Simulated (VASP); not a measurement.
A run of VASP 6.6.1 is set up as follows.

INCAR

```
SYSTEM = Si3C4
ALGO = Normal
EDIFF = 1E-6
ENCUT = 600
GGA = PE
GGA_COMPAT = .False.
ISIF = 2
ISMEAR = 0
LASPH = .True.
LCHARG = .True.
LELF = .True.
LREAL = .False.
LVHAR = .True.
LWAVE = .False.
NBANDS = 23
NELM = 120
PREC = Accurate
SIGMA = 0.2
```

File KPOINTS:

```
k-points
0
Gamma
  7 7 7
  0 0 0
```

Contents of POSCAR:

```
Si3C4
1.0
   -1.3985439716      1.3985439716      7.8833354528
    1.3985439716     -1.3985439716      7.8833354528
    1.3985439716      1.3985439716     -7.8833354528
Si C
3 4
Direct
    0.0000000000      0.0000000000      0.0000000000
    0.3203861463      0.3203861463      0.0000000000
    0.6796138537      0.6796138537      0.0000000000
    0.4517122633      0.4517122633      0.0000000000
    0.5482877367      0.5482877367      0.0000000000
    0.1890064870      0.1890064870      0.0000000000
    0.8109935130      0.8109935130      0.0000000000
```

Potentials or basis: VASP PAW PBE potentials, release 64 (Si, C).

Run with:

```bash
$ cat potpaw_PBE.64/Si/POTCAR potpaw_PBE.64/C/POTCAR > POTCAR
$ mpirun -np 1 vasp_std > vasp.out
```

(1) Predict the band gap on the k mesh.

(2) What does it give for the largest force?

(3) What does it give for the pressure?

Answers

(1) zero (bands 14 and 15 overlap by 3.26 eV).

(2) 0.070 eV/Å.

(3) -0.2 GPa.

Cost: the PBE single point behind this (7 atoms in its input) took 8.5 min of wall time on one MPI rank of Intel Xeon 8481C. The host was shared with other jobs.
